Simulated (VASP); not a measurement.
# ZnO (P6_3mc) in VASP: a series of runs, part 2 of 2

VASP 6.6.1.

## Step 3: Elastic constants, LDA

Contents of INCAR:

```
SYSTEM = ZnO
PREC = Accurate
ENCUT = 600
EDIFF = 1E-8
ISMEAR = 0
SIGMA = 0.01
LREAL = .False.
LASPH = .True.
NELM = 100
ALGO = Normal
ISIF = 3
LWAVE = .False.
LCHARG = .True.
GGA = CA
NBANDS = 26
IBRION = 6
NFREE = 2
POTIM = 0.015
NSW = 1
```

Contents of KPOINTS:

```
Automatic mesh
0
Gamma
  8 8 4
  0 0 0
```

Contents of POSCAR:

```
ZnO
1.0
    3.1871437907      0.0000000000      0.0000000000
   -1.5935718953      2.7601474882      0.0000000000
    0.0000000000      0.0000000000      5.1524394267
Zn O
2 2
Direct
    0.3333333333      0.6666666667      0.5002837912
    0.6666666667      0.3333333333      0.0002837912
    0.6666666667      0.3333333333      0.3787262088
    0.3333333333      0.6666666667      0.8787262088
```

Potentials or basis: VASP PAW LDA potentials, release 64 (Zn, O).

Started as:

```
> cat potpaw_LDA.64/Zn/POTCAR potpaw_LDA.64/O/POTCAR > POTCAR
> mpirun -np 1 vasp_std > vasp.out
```

OUTCAR:

```text
SYSTEM = ZnO
   PREC = Accurate
   ENCUT = 600
   EDIFF = 1E-8
   ISMEAR = 0
   LREAL = .False.
   LASPH = .True.
   NELM = 100
   ISIF = 3
   GGA = CA
   IBRION = 6
   NFREE = 2
   POTIM = 0.015
   NSW = 1

 ion  position               nearest neighbor table
   1  0.333  0.667  0.500-   3 1.94   3 1.94   3 1.94   4 1.95
   2  0.667  0.333  0.000-   4 1.94   4 1.94   4 1.94   3 1.95
   3  0.667  0.333  0.379-   1 1.94   1 1.94   1 1.94   2 1.95
   4  0.333  0.667  0.879-   2 1.94   2 1.94   2 1.94   1 1.95

  LATTYP: Found a hexagonal cell.
 ALAT       =     3.1871437907
 C/A-ratio  =     1.6166322466

  Lattice vectors:

 A1 = (   3.1871437907,   0.0000000000,   0.0000000000)
 A2 = (  -1.5935718953,   2.7601474882,   0.0000000000)
 A3 = (   0.0000000000,   0.0000000000,   5.1524394267)

Analysis of symmetry for initial positions (statically):
=====================================================================
 Subroutine PRICEL returns:
 Original cell was already a primitive cell.

 Routine SETGRP: Setting up the symmetry group for a
 hexagonal supercell.

 Subroutine GETGRP returns: Found 12 space group operations
 (whereof  6 operations were pure point group operations)
 out of a pool of 24 trial point group operations.

The static configuration has the point symmetry C_3v.
 The point group associated with its full space group is C_6v.

Analysis of symmetry for dynamics (positions and initial velocities):
=====================================================================
 Subroutine PRICEL returns:
 Original cell was already a primitive cell.

 Routine SETGRP: Setting up the symmetry group for a
 hexagonal supercell.

 Subroutine GETGRP returns: Found 12 space group operations
 (whereof  6 operations were pure point group operations)
 out of a pool of 24 trial point group operations.

The dynamic configuration has the point symmetry C_3v.
 The point group associated with its full space group is C_6v.

 Subroutine INISYM returns: Found 12 space group operations
 (whereof  6 operations are pure point group operations),
 and found     1 'primitive' translations

----------------------------------------------------------------------------------------

                                     Primitive cell

  volume of cell :      45.3259

  direct lattice vectors                    reciprocal lattice vectors
     3.187143791  0.000000000  0.000000000     0.313760554  0.181149740  0.000000000
    -1.593571895  2.760147488  0.000000000     0.000000000  0.362299480  0.000000000
     0.000000000  0.000000000  5.152439427     0.000000000  0.000000000  0.194082825

[... 246 lines left out ...]

  energy  without entropy=      -21.1463397209  energy(sigma->0) =      -21.14633972

[... ionic steps 4 to 18 ...]

--------------------------------------- Ionic step       19  -------------------------------------------

 number of electron      35.9999996 magnetization

------------------------ aborting loop because EDIFF is reached ----------------------------------------
[... 71 lines left out ...]
--------------------------------------- Ionic step       21  -------------------------------------------

 number of electron      35.9999999 magnetization

 Free energy of the ion-electron system (eV)
  ---------------------------------------------------
  ext. energy  EPLUGINS =         0.00000000
  ---------------------------------------------------
  free energy    TOTEN  =       -21.15969601 eV

  energy without entropy =      -21.15969601  energy(sigma->0) =      -21.15969601

 E-fermi :   1.4524     XC(G=0): -11.7252

 val. band max:        1.3469667807   @ k =   0.0000   0.0000   0.0000
 cond. band min:       2.1576865600   @ k =   0.0000   0.0000   0.0000
 fundamental gap:      0.8107197793
 Fermi energy:         1.4523828542

 k-point     1 :       0.0000    0.0000    0.0000
  band No.  band energies     occupation
      1     -16.8745      2.00000
      2     -16.0297      2.00000
      3      -4.7873      2.00000
      4      -4.6748      2.00000
      5      -4.6748      2.00000
      6      -4.6586      2.00000
[... 685 lines left out ...]
     25      15.0747      0.00000
     26      15.1903      0.00000

 [... further k-points ...]
[... 5 lines left out ...]
  --------------------------------------------------------------------------------------
  -------------------------------------------------------------------------------------
  Total        0.2242373      0.2242373      0.4687330      0.0000000     -0.0000000      0.0000000
  in kB        7.9263215      7.9263215     16.5687307      0.0000000     -0.0000000      0.0000000
  external PRESSURE =      10.8071246 kB  Pullay stress =       0.0000000 kB
[... 19 lines left out ...]
  FREE ENERGIE OF THE ION-ELECTRON SYSTEM (eV)
  ---------------------------------------------------
  free  energy   TOTEN  =       -21.1596960097 eV

  energy  without entropy=      -21.1596960097  energy(sigma->0) =      -21.15969601

 INTERNAL STRAIN TENSORS FROM STRAINED CELLS
 ============================================

 INTERNAL STRAIN TENSOR FOR ION    1 for displacements in x,y,z  (eV/Angst):
          X           Y           Z          XY          YZ          ZX
  --------------------------------------------------------------------------------
  x    -0.00000     0.00000    -0.00000    -8.29063    -0.00000    -5.29297
  y    -8.32509     8.34979    -0.00000    -0.00006    -5.29029    -0.00007
  z    -5.38292    -5.38893    10.52170     0.00043    -0.00073    -0.00001

 INTERNAL STRAIN TENSORS FROM DISPLACED ATOMS
 ============================================

 INTERNAL STRAIN TENSOR FOR ION    1 for displacements in x,y,z  (eV/Angst):
          X           Y           Z          XY          YZ          ZX
  --------------------------------------------------------------------------------
  x    -0.00000     0.00000     0.00000    -8.29927    -0.00000    -5.28737
  y    -8.29927     8.29927     0.00000     0.00000    -5.28737    -0.00000
  z    -5.36323    -5.36323    10.46338    -0.00000     0.00000     0.00000

 INTERNAL STRAIN TENSOR FOR ION    4 for displacements in x,y,z  (eV/Angst):
          X           Y           Z          XY          YZ          ZX
  --------------------------------------------------------------------------------
  x    -0.00000     0.00000     0.00000    -9.29575     0.00000     5.29600
  y    -9.29575     9.29575    -0.00000     0.00000     5.29600     0.00000
  z     5.39768     5.39768   -10.44955     0.00000     0.00000     0.00000

 Eigenvectors and eigenvalues of the dynamical matrix
 ----------------------------------------------------

   1 f  =   16.826151 THz   105.721822 2PiTHz  561.259968 cm-1    69.587336 meV
             X         Y         Z           dx          dy          dz
     -0.000000  1.840098  2.577682     0.000000    0.000000   -0.100800
      1.593572  0.920049  0.001462    -0.000000   -0.000000    0.100800
      1.593572  0.920049  1.951364    -0.000000   -0.000000   -0.699885
     -0.000000  1.840098  4.527584     0.000000    0.000000    0.699885
[... 71 lines left out ...]
  12 f/i=    0.002997 THz     0.018832 2PiTHz    0.099978 cm-1     0.012396 meV
             X         Y         Z           dx          dy          dz
     -0.000000  1.840098  2.577682    -0.000000    0.000000    0.633726
      1.593572  0.920049  0.001462    -0.000000    0.000000    0.633726
      1.593572  0.920049  1.951364    -0.000000    0.000000    0.313674
     -0.000000  1.840098  4.527584    -0.000000    0.000000    0.313674

--------------------------------------------------------------------------------------------------------

 ELASTIC MODULI CONTR FROM IONIC RELAXATION (kBar)
 Direction    XX          YY          ZZ          XY          YZ          ZX
 --------------------------------------------------------------------------------
 XX        -877.7680    340.0800    522.4764     -0.0000     -0.0000      0.0000
 YY         340.0800   -877.7680    522.4764     -0.0000      0.0000     -0.0000
 ZZ         522.4764    522.4764  -1015.3903      0.0000     -0.0000      0.0000
 XY          -0.0000     -0.0000      0.0000   -608.9240     -0.0000      0.0000
 YZ           0.0000      0.0000     -0.0000     -0.0000   -237.4205     -0.0000
 ZX          -0.0000      0.0000      0.0000      0.0000     -0.0000   -237.4205
 --------------------------------------------------------------------------------

 TOTAL ELASTIC MODULI (kBar)
 Direction    XX          YY          ZZ          XY          YZ          ZX
 --------------------------------------------------------------------------------
 XX        2217.5937   1426.0061   1280.8601      0.0000     -0.0000      0.0000
 YY        1426.0061   2217.5937   1280.8601      0.0000      0.0000     -0.0000
 ZZ        1280.8601   1280.8601   2408.8450      0.0000     -0.0000      0.0000
 XY           0.0000      0.0000      0.0000    395.7938     -0.0000      0.0000
 YZ           0.0000      0.0000     -0.0000     -0.0000    364.6878      0.0000
 ZX          -0.0000      0.0000      0.0000      0.0000      0.0000    364.6878
 --------------------------------------------------------------------------------
```

OSZICAR:

```text
N       E                     dE             d eps       ncg     rms          rms(c)
DAV:   1     0.304617876476E+03    0.30462E+03   -0.19668E+04  1600   0.224E+03
DAV:   2     0.877019136573E+01   -0.29585E+03   -0.27746E+03  1648   0.439E+02
[... 262 lines left out ...]
DAV:   4    -0.211596887787E+02    0.88020E-04   -0.49247E-04  2604   0.545E-01    0.217E-02
DAV:   5    -0.211596972398E+02   -0.84612E-05   -0.20108E-04  1922   0.218E-01    0.234E-02
DAV:   6    -0.211596965445E+02    0.69535E-06   -0.94707E-06  2056   0.470E-02    0.937E-03
DAV:   7    -0.211596960129E+02    0.53156E-06   -0.22412E-06  2590   0.268E-02    0.257E-03
DAV:   8    -0.211596960081E+02    0.48185E-08   -0.49097E-07  2154   0.151E-02    0.755E-04
DAV:   9    -0.211596960097E+02   -0.16234E-08   -0.62185E-08  1834   0.230E-03
  21 F= -.21159696E+02 E0= -.21159696E+02  d E =-.241516E-52
```

stdout:

```text
POSCAR found type information on POSCAR ZnO
 POSCAR found :  2 types and       4 ions
 scaLAPACK will be used
 LDA part: xc-table for (Slater(with rela. corr.)+CA(PZ))
 , standard interpolation
 POSCAR, INCAR and KPOINTS ok, starting setup
 FFT: planning ... GRIDC
 FFT: planning ... GRID_SOFT
 FFT: planning ... GRID
 WAVECAR not read
 entering main loop
 Found     4 degrees of freedom:
 Adding 6 more for cell shape distortion
 Finite differences POTIM= 0.01500 DOF=  10
 bond charge predicted
 Finite differences progress:
 bond charge predicted
 Finite differences progress:
 bond charge predicted
 Finite differences progress:
 bond charge predicted
 Finite differences progress:
 bond charge predicted
 Finite differences progress:
 bond charge predicted
 Finite differences progress:
 bond charge predicted
 Finite differences progress:
 bond charge predicted
 Finite differences progress:
 bond charge predicted
 Finite differences progress:
 bond charge predicted
 Finite differences progress:
 bond charge predicted
 Finite differences progress:
 bond charge predicted
 Finite differences progress:
 bond charge predicted
 Finite differences progress:
 bond charge predicted
 Finite differences progress:
 bond charge predicted
 Finite differences progress:
 bond charge predicted
 Finite differences progress:
 bond charge predicted
 Finite differences progress:
 bond charge predicted
 Finite differences progress:
 bond charge predicted
 Finite differences progress:
 bond charge predicted
 Finite differences progress:
```

Run time: 20 min. Hardware: 1 thread of AMD EPYC 7R43 (Zen 3), shared host; peak memory 0.33 GiB.

What came out:

```yaml
Voigt_bulk_modulus: 166 GPa
Highest_phonon_frequency_at_Γ_LO-TO_splitting_left_out: 561 cm⁻¹
```

Phonon frequencies in cm⁻¹ (negative: imaginary):
```
              q point                              frequencies
(0.000, 0.000, 0.000)  0 0 0 89 89 264 401 420 420 453 453 561
```

Elastic tensor in Voigt notation (GPa, in the Cartesian axes of the cell as first typed):
```
223 144 129   0   0   0
144 223 129   0   0   0
129 129 242   0   0   0
  0   0   0  36   0   0
  0   0   0   0  36   0
  0   0   0   0   0  40
```

Clamped-ion elastic tensor (GPa):
```
311 110  77   0   0   0
110 311  77   0   0   0
 77  77 343   0   0   0
  0   0   0  60   0   0
  0   0   0   0  60   0
  0   0   0   0   0 100
```

Note on the elastic constants: the cell is under a pressure of 1.1 GPa, the mean of the first three numbers on OUTCAR's first "in kB" line. That line isn't among those quoted here. With IBRION = 6, VASP's tables follow a convention in which the nine constants of the upper-left block (C11, C12, …, C33) lack the cell's pressure, while stability, moduli and sound speeds follow from the slopes of stress against strain, which include it. So 1.1 GPa was added to those nine, and the others, such as C44, are unchanged. That makes C11 223 GPa in place of 222, and the Voigt bulk modulus 166 GPa in place of 165. The table in the OUTCAR excerpt is as VASP printed it.

Caveat: the cell is under stress, which shifts elastic constants.
